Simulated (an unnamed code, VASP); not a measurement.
MgO: VASP beside the unnamed code

File INCAR:

```
SYSTEM = MgO
PREC = Accurate
ENCUT = 520
EDIFF = 1E-7
ISMEAR = 0
SIGMA = 0.1
LREAL = .FALSE.
LASPH = .TRUE.
NELM = 80
ALGO = Normal
ISIF = 2
LWAVE = .FALSE.
LCHARG = .TRUE.
GGA = CA
LELF = .TRUE.
LVHAR = .TRUE.
NBANDS = 11
```

KPOINTS

```
regular mesh
0
G
  8 8 8
  0 0 0
```

File POSCAR:

```
MgO
1.0
    0.0000000000      2.1245000000      2.1245000000
    2.1245000000      0.0000000000      2.1245000000
    2.1245000000      2.1245000000      0.0000000000
Mg O
1 1
Direct
    0.0000000000      0.0000000000      0.0000000000
    0.5000000000      0.5000000000      0.5000000000
```

Input for the unnamed code:

```yaml
crystal:
  lattice:
    - [0.0, 2.1245, 2.1245]
    - [2.1245, 0.0, 2.1245]
    - [2.1245, 2.1245, 0.0]
  atoms:
    - { symbol: Mg, position: [0.0, 0.0, 0.0] }
    - { symbol: O, position: [0.5, 0.5, 0.5] }
basis:
  ecutwfc: 420
kpoints:
  mp_grid: { grid: [8, 8, 8] }
hamiltonian:
  xc: lda
  pseudopotentials: { kind: paw, paw: { folder: soft_1 } }
scf:
  occupations: { method: gaussian, width: 0.1 }
output:
  forces: true
  stress: true
  eigenvalues: true
```

Alike in both runs: task single point; functional LDA; k mesh 8 × 8 × 8; occupations gaussian, width 0.1 eV; no spin polarisation.

|  | VASP | unnamed code |
| --- | --- | --- |
| version | VASP 6.6.1 | unnamed code |
| potentials or method | VASP PAW LDA potentials, release 64 (Mg, O), cutoff 520 eV | scalar-relativistic, plane waves, PAW |
| valence electrons in the cell | 8 | 16 |

|  | VASP | unnamed code | unnamed code less VASP |
| --- | --- | --- | --- |
| gap on the k mesh at the Fermi level (eV) | 4.41 | 4.41 | +0.006 |
| least direct gap on the mesh (eV) | 4.41 | 4.41 | +0.006 |
| pressure (GPa) | -11.4 | -9.5 | +1.83 |

LDA's correlation is that of Perdew and Zunger in VASP and of Perdew and Wang (1992) in the unnamed code. VASP's potentials hold 8 valence electrons a cell and the unnamed code's 16, so a difference there can come from the potentials and not from the codes.

Cost of the runs:

- unnamed code: 0.34 s of wall time on 2 threads of an Intel Xeon 6975P-C (Granite Rapids), started by `dft run input.yaml --threads 2 --pin off --max-ram 6144MiB --backend cpu --events-out ev --progress --plain --runs-dir out`.

Each run was timed once on a host shared with other jobs, which can slow it. A run may also have computed things that aren't shown. The unnamed code was a development build. These times show the scale of the cost.
